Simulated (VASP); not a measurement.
Zr2SiPbSe2 (a cell with a defect), 6 atoms in the cell. The cell holds a defect, 6 atoms: a = 3.758 Å, b = 3.998 Å, c = 8.373 Å, α = 88.08°, β = 88.68°, γ = 90.32°. 

```yaml
Program: VASP 6.6.1
Task: single point
Functional: PBE
Potentials_or_basis: VASP PAW PBE potentials, release 64 (Pb_d, Si, Se, Zr_sv)
Cutoff: 520 eV
k_mesh: 4 × 4 × 2
Occupations: fermi-dirac, width 0.05 eV
Spin: no spin polarisation
Dipole_correction: no
Further_INCAR_settings: ALGO = Normal; EDIFF = 1e-06; NBANDS = 36
```

Potentials or basis: VASP PAW PBE potentials, release 64 (Pb_d, Si, Se, Zr_sv).

Launch:

```console
$ cat potpaw_PBE.64/Pb_d/POTCAR potpaw_PBE.64/Si/POTCAR potpaw_PBE.64/Se/POTCAR potpaw_PBE.64/Zr_sv/POTCAR > POTCAR
$ mpirun -np 1 vasp_std > vasp.out
```

Hardware: 1 thread of Intel(R) Xeon(R) Platinum 8259CL CPU @ 2.50GHz (Skylake/Cascade Lake), with other jobs on the host.

How long does it take, and how much memory?

It took 87 s on 1 thread of Intel(R) Xeon(R) Platinum 8259CL CPU @ 2.50GHz (Skylake/Cascade Lake), with other jobs on the host, peak memory 0.28 GiB. Counts: scf iterations 15, k points 20.
